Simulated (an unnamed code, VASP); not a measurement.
## Two plane-wave programs on CrO2

Contents of INCAR:

```
SYSTEM = CrO2
ALGO     = Normal         ! electronic algorithm
EDIFF    = 1E-7           ! SCF threshold, eV
ENCUT    = 520            ! plane-wave cutoff, eV
GGA      = PE             ! functional
ISIF     = 2              ! what is computed and relaxed
ISMEAR   = -1             ! smearing method
ISPIN    = 2              ! spin polarisation
LASPH    = .TRUE.         ! aspherical terms in the spheres
LCHARG   = .FALSE.        ! write CHGCAR
LMAXMIX  = 4              ! l up to which the mixer works
LORBIT   = 11             ! projections on sites
LREAL    = .FALSE.        ! projectors in reciprocal space
LWAVE    = .FALSE.        ! write WAVECAR
MAGMOM   = 3 3 0 0 0 0    ! initial moments
NBANDS   = 37             ! bands
NELM     = 150            ! most SCF steps
PREC     = Accurate       ! precision mode
SIGMA    = 0.05           ! smearing width, eV
```

The input KPOINTS:

```
k-points
0
G
  5 5 8
  0 0 0
```

File POSCAR:

```
CrO2
1.0
    4.4210000000      0.0221050000      0.0000000000
    0.0221050000      4.4210000000      0.0000000000
    0.0000000000      0.0000000000      2.9170000000
Cr O
2 4
Direct
    0.5000000000      0.5000000000      0.5000000000
    0.0000000000      0.0000000000      0.0000000000
    0.8010000000      0.1990000000      0.5000000000
    0.6990000000      0.6990000000      0.0000000000
    0.1990000000      0.8010000000      0.5000000000
    0.3010000000      0.3010000000      0.0000000000
```

File input.yaml:

```yaml
crystal:
  lattice:
    - [4.421, 0.022105, 0.0]
    - [0.022105, 4.421, 0.0]
    - [0.0, 0.0, 2.917]
  atoms:
    - { symbol: Cr, position: [0.5, 0.5, 0.5], spin: 3.0 }
    - { symbol: Cr, position: [0.0, 0.0, 0.0], spin: 3.0 }
    - { symbol: O, position: [0.801, 0.199, 0.5] }
    - { symbol: O, position: [0.699, 0.699, 0.0] }
    - { symbol: O, position: [0.199, 0.801, 0.5] }
    - { symbol: O, position: [0.301, 0.301, 0.0] }
hamiltonian:
  xc: pbe
  pseudopotentials: { kind: paw }
magnetization:
  spin_polarized: true
kpoints:
  mp_grid: { grid: [5, 5, 8] }
scf:
  occupations: { method: fermi_dirac, width: 0.05 }
output:
  forces: true
  stress: true
  eigenvalues: true
```

Alike in both runs: task single point; functional PBE; k mesh 5 × 5 × 8; occupations fermi-dirac, width 0.05 eV; collinear spin.

```csv
,VASP,unnamed code
version,VASP 6.6.1,unnamed code
potentials or method,"VASP PAW PBE potentials, release 64 (Cr_pv, O)",unnamed-code PAW
plane-wave cutoff (eV),520,420
valence electrons in the cell,48,52
```

```csv
,VASP,unnamed code,unnamed code less VASP
gap on the k mesh at the Fermi level (eV),none,none,-
pressure (GPa),3.1,2.4,-0.64
"traceless stress, the component that is largest in VASP (GPa)",-2.32,-2.30,+0.013
rms of the force components (eV/Å),0.123,0.131,+0.0074
net moment per atom (μB),0.67,0.67,0.000
size of the moment on the site where the two differ most (μB),2.08,1.71,-0.376
```

Site moments also hang on the region over which each program counts them. Atom by atom the forces differ by 0.007 eV/Å (rms over components). A gap of «none» marks a metal or a gap that the smearing closes. VASP's potentials hold 48 valence electrons a cell and the unnamed code's 52, so a difference there can come from the potentials and not from the codes.

Run times:

|  | VASP | unnamed code |
| --- | --- | --- |
| wall time | not given | 14 s |
| run on | 1 core | 2 threads |
| processor | Intel Xeon 6975P-C (Granite Rapids) | Arm Neoverse V1 |
| launch command | `mpirun -np 1 vasp_std > vasp.out` | `dft run input.yaml --threads 2 --pin off --max-ram 5632MiB --backend cpu --events-out ev --progress --plain --runs-dir out` |

Each run was timed once on a host shared with other jobs, which can slow it. A run may also have computed things that aren't shown. The unnamed code was a development build. These times show the scale of the cost.
